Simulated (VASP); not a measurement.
Set up this calculation in VASP 6.6.1, as the native input.

* Task: single point
* Functional: PBE
* Potentials or basis: VASP PAW PBE potentials, release 64 (N, Ta_pv)
* Cutoff: 520 eV
* k mesh: 6 × 6 × 1
* Occupations: methfessel-paxton, width 0.1 eV
* Spin: no spin polarisation
* Dipole correction: yes
* Further INCAR settings: ALGO = Normal; EDIFF = 1e-06; NBANDS = 78; NELMDL = -8

The structure of TaN lies in POSCAR:

```
TaN
1.0
    5.4073332884      3.1219253297      0.0000000000
   -5.4073332884      3.1219253297      0.0000000000
    0.0000000000      0.0000000000     24.6828476252
N Ta
8 8
Direct
    0.3333333333      0.0000000000      0.5810041050
    0.3390352426      0.5088261464      0.5933026119
    0.8364575705     -0.0057019092      0.5933026119
    0.8245071869      0.4968757629      0.5933026119
    0.6816422456      0.1764364744      0.6911223789
    0.6666666667      0.6666666667      0.6886697338
    0.1568968589      0.1718724378      0.6911223789
    0.1614608955      0.6516910878      0.6911223789
    0.4988639237      0.8423815520      0.6410171822
    0.4909517813      0.3231490383      0.6410171822
    1.0101842950      0.8344694096      0.6410171822
    1.0000000000      0.3333333333      0.6364462554
    0.8327828995     -0.0021891551      0.7371602874
    0.8316946121      0.5005504338      0.7371602874
    0.3333333333      0.0000000000      0.7334243524
    0.3355224884      0.5016387213      0.7371602874
```

The input as run:

INCAR

```
  PREC = Accurate
  ENCUT = 520
  EDIFF = 1E-6
  ISMEAR = 1
  SIGMA = 0.1
  LREAL = F
  LASPH = T
  NELM = 120
  ALGO = Normal
  ISIF = 2
  LWAVE = F
  LCHARG = F
  LDIPOL = T
  IDIPOL = 3
  DIPOL = 0.5 0.5 0.664
  GGA = PE
  NBANDS = 78
  GGA_COMPAT = F
  NELMDL = -8
```

KPOINTS

```
Automatic mesh
0
Gamma
  6 6 1
```

Potentials or basis: VASP PAW PBE potentials, release 64 (N, Ta_pv).

Run with:

```bash
$ cat potpaw_PBE.64/N/POTCAR potpaw_PBE.64/Ta_pv/POTCAR > POTCAR
$ mpirun -np 1 vasp_std > vasp.out
```

It gave:

```
Largest force          : 6.003 eV/Å
Band gap on the k mesh : zero (filled and empty bands touch)
```

Caveat: spin-orbit coupling is left out, which moves the levels of the heavy elements.

It took 24 min on 1 thread of Intel(R) Xeon(R) Platinum 8375C CPU @ 2.90GHz (Ice Lake), on a shared host, peak memory 1 GiB.
